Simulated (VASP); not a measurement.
# TaMo2C3 (R3m) in VASP: notebook, part 2 of 2

VASP 6.6.1. Earlier steps stand in the parts before.

**3. Single point, PBE**

INCAR reads:

```
PREC = Accurate
ENCUT = 520
EDIFF = 1E-6
ISMEAR = 0
SIGMA = 0.1
LREAL = False
LASPH = True
NELM = 60
ALGO = Normal
ISIF = 2
LWAVE = False
LCHARG = True
GGA = PE
LELF = True
LVHAR = True
NBANDS = 34
```

KPOINTS reads:

```
regular mesh
0
Gamma
  6 6 6
```

POSCAR reads:

```
TaMo2C3
1.0
    2.3605093022      1.3628406829      5.1843947071
   -2.3605093022      1.3628406829      5.1843947071
    0.0000000000     -2.7256813602      5.1843947086
Ta Mo C
1 2 3
Direct
    0.8163770729      0.8163770729      0.8163770729
    0.5500215186      0.5500215186      0.5500215186
    0.3873053955      0.3873053955      0.3873053955
    0.5773238222      0.8923071485      0.5773238222
    0.5773238222      0.5773238222      0.8923071485
    0.8923071485      0.5773238222      0.5773238222
```

Potentials or basis: VASP PAW PBE potentials, release 64 (Ta_pv, Mo_sv, C).

Run with:

```sh
cat potpaw_PBE.64/Ta_pv/POTCAR potpaw_PBE.64/Mo_sv/POTCAR potpaw_PBE.64/C/POTCAR > POTCAR
mpirun -np 1 vasp_std > vasp.out
```

OUTCAR:

```text
PREC = Accurate
   ENCUT = 520
   EDIFF = 1E-6
   ISMEAR = 0
   LREAL = False
   LASPH = True
   NELM = 60
   ISIF = 2
   GGA = PE

 ion  position               nearest neighbor table
   1  0.816  0.816  0.816-   5 2.25   4 2.25   6 2.25   2 2.92   2 2.92   2 2.92   3 3.11   3 3.11
                             3 3.11
   2  0.550  0.550  0.550-   4 2.23   6 2.23   5 2.23   3 2.53   1 2.92   1 2.92   1 2.92
   3  0.387  0.387  0.387-   5 1.96   4 1.96   6 1.96   2 2.53   1 3.11   1 3.11   1 3.11
   4  0.577  0.892  0.577-   5 1.49   6 1.49   3 1.96   2 2.23   1 2.25
   5  0.577  0.577  0.892-   4 1.49   6 1.49   3 1.96   2 2.23   1 2.25
   6  0.892  0.577  0.577-   5 1.49   4 1.49   3 1.96   2 2.23   1 2.25
[... 1097 lines left out ...]
  Total        0.1118851      0.1118851      0.3010230      0.0000000      0.0000000      0.0000000
  in kB        1.7913595      1.7913595      4.8195904      0.0000000      0.0000000      0.0000000
  external PRESSURE =       2.8007698 kB  Pullay stress =       0.0000000 kB

 VOLUME and BASIS-vectors are now :
 -----------------------------------------------------------------------------
  energy-cutoff  :      520.00
  volume of cell :      100.07
      direct lattice vectors                 reciprocal lattice vectors
     2.360509302  1.362840683  5.184394707     0.211818695  0.122293581  0.064295516
    -2.360509302  1.362840683  5.184394707    -0.211818695  0.122293581  0.064295516
     0.000000000 -2.725681360  5.184394709     0.000000000 -0.244587161  0.064295516

 POSITION                                       TOTAL-FORCE (eV/Angst)
 -----------------------------------------------------------------------------------
      0.00000      0.00000     12.69726         0.000000      0.000000      0.052560
      0.00000      0.00000      8.55459         0.000000     -0.000000     -0.024061
      0.00000      0.00000      6.02383         0.000000     -0.000000     -0.035502
     -0.74352      0.42927     10.61222        -0.111731      0.064508      0.002334
      0.00000     -0.85854     10.61222         0.000000     -0.129016      0.002334
      0.74352      0.42927     10.61222         0.111731      0.064508      0.002334
 -----------------------------------------------------------------------------------
    total drift:                               -0.000000     -0.000000      0.000185

  FREE ENERGIE OF THE ION-ELECTRON SYSTEM (eV)
  ---------------------------------------------------
  free  energy   TOTEN  =       -54.4497914007 eV

  energy  without entropy=      -54.4263163711  energy(sigma->0) =      -54.43805389
```

stdout:

```text
POSCAR found type information on POSCAR TaMoC
 POSCAR found :  3 types and       6 ions
 scaLAPACK will be used
 LDA part: xc-table for (Slater+PW92), standard interpolation
 POSCAR, INCAR and KPOINTS ok, starting setup
 FFT: planning ... GRIDC
 FFT: planning ... GRID_SOFT
 FFT: planning ... GRID
 WAVECAR not read
 entering main loop
```

Run time: 2.4 min. Hardware: 1 thread of AMD EPYC 9R45 (Zen 5), shared host; peak memory 0.34 GiB.

Results:

```yaml
Free_energy: -54.4498 eV
Pressure: 0.3 GPa
Largest_force: 0.129 eV/Å
Band_gap_on_the_k_mesh: zero (an odd number of electrons rules out a gap without spin polarisation)
```

Forces on the atoms (eV/Å):
```
Ta   0.000  0.000  0.053
Mo   0.000  0.000 -0.024
Mo   0.000  0.000 -0.036
C   -0.112  0.065  0.002
C    0.000 -0.129  0.002
C    0.112  0.065  0.002
```

Levels at points of the mesh, in eV from the Fermi level:
```
           k point  band 24  band 25  band 26  band 27  band 28  band 29
(0.00, 0.00, 0.00)    -0.76    -0.36    -0.36     0.42     1.43     1.43
(0.50, 0.00, 0.00)    -0.92    -0.60     0.34     0.40     0.96     2.03
(0.50, 0.50, 0.00)    -0.63    -0.38     0.50     0.72     1.02     1.68
(0.50, 0.50, 0.50)    -0.78    -0.50    -0.50     1.62     1.62     1.67
```

Caveat: spin-orbit coupling is left out, which moves the levels of the heavy elements; an odd number of electrons without spin polarisation forces a metal; a magnetic or distorted state may lie lower.

**4. Single point, PBE**

INCAR reads:

```
SYSTEM = TaMo2C3
PREC = Accurate
ENCUT = 520
EDIFF = 1E-7
ISMEAR = 0
SIGMA = 0.1
LREAL = .FALSE.
LASPH = .TRUE.
NELM = 80
ALGO = Normal
ISIF = 2
LWAVE = .FALSE.
LCHARG = .FALSE.
GGA = PE
NBANDS = 34
```

KPOINTS reads:

```
regular mesh
0
G
  12 12 12
  0 0 0
```

POSCAR reads:

```
TaMo2C3
1.0
    2.3590479138      1.3619969481      5.1907089491
   -2.3590479138      1.3619969481      5.1907089491
    0.0000000000     -2.7239938961      5.1907089491
Ta Mo C
1 2 3
Direct
    0.1837147734      0.1837147734      0.1837147734
    0.4499321415      0.4499321415      0.4499321415
    0.6125189115      0.6125189115      0.6125189115
    0.4227963336      0.1075827265      0.4227963336
    0.1075827265      0.4227963336      0.4227963336
    0.4227963336      0.4227963336      0.1075827265
```

Run with:

```sh
cat potpaw_PBE.64/Ta_pv/POTCAR potpaw_PBE.64/Mo_sv/POTCAR potpaw_PBE.64/C/POTCAR > POTCAR
mpirun -np 1 vasp_std > vasp.out
```

It took 14 min on 1 thread of AMD EPYC 9R45 (Zen 5), shared host; peak memory 0.72 GiB.

Results (log left out):

* Free energy: -54.4514 eV
* Pressure: 0.3 GPa
* Largest force: 0.119 eV/Å
* Band gap on the k mesh: zero (an odd number of electrons rules out a gap without spin polarisation)

Forces on the atoms (eV/Å):
```
Ta   0.000  0.000 -0.049
Mo   0.000  0.000  0.016
Mo   0.000  0.000  0.026
C    0.103 -0.059  0.002
C   -0.103 -0.059  0.002
C    0.000  0.119  0.002
```

Stress tensor (GPa, compression positive):
```
0.22 0.00 0.00
0.00 0.22 0.00
0.00 0.00 0.37
```

Levels at points of the mesh, in eV from the Fermi level:
```
           k point  band 23  band 24  band 25  band 26  band 27  band 28  band 29  band 30
(0.00, 0.00, 0.00)    -1.93    -0.76    -0.36    -0.36     0.42     1.45     1.45     2.29
(0.50, 0.00, 0.00)    -1.16    -0.92    -0.60     0.34     0.40     0.97     2.03     2.46
(0.50, 0.50, 0.00)    -0.87    -0.63    -0.38     0.50     0.71     1.02     1.68     1.79
(0.50, 0.50, 0.50)    -0.78    -0.78    -0.50    -0.50     1.63     1.63     1.66     2.06
```

Caveat: spin-orbit coupling is left out, which moves the levels of the heavy elements; an odd number of electrons without spin polarisation forces a metal; a magnetic or distorted state may lie lower.

**5. Summary**

| cell | k mesh | gap on the mesh (eV) | pressure (GPa) | largest force (eV/Å) |
| --- | --- | --- | --- | --- |
| a = 5.443 Å, angles 54.7°, 6 atoms, atomic positions A | 6 × 6 × 6 | none | 48.7 | 47.83 |
| a = 5.857 Å, angles 47.5°, 6 atoms, atomic positions B | 6 × 6 × 6 | none | 0.3 | 0.13 |
| a = 5.862 Å, angles 47.5°, 6 atoms, atomic positions C | 12 × 12 × 12 | none | 0.3 | 0.12 |

Alike in all rows: task single point; level PBE; potentials or basis VASP PAW PBE potentials, release 64 (Ta_pv, Mo_sv, C); no spin polarisation; cutoff (eV) 520; smearing gaussian 0.1 eV.

Caveats: spin-orbit coupling is left out, which moves the levels of the heavy elements; an odd number of electrons without spin polarisation forces a metal; a magnetic or distorted state may lie lower; atoms lie so close that the PAW spheres overlap strongly, which falsifies energies and pressures (at least some runs); the stress differs along the axes, from 24 to 98 GPa (at least some runs).

Absolute energies hang on the potentials; compare differences alone.
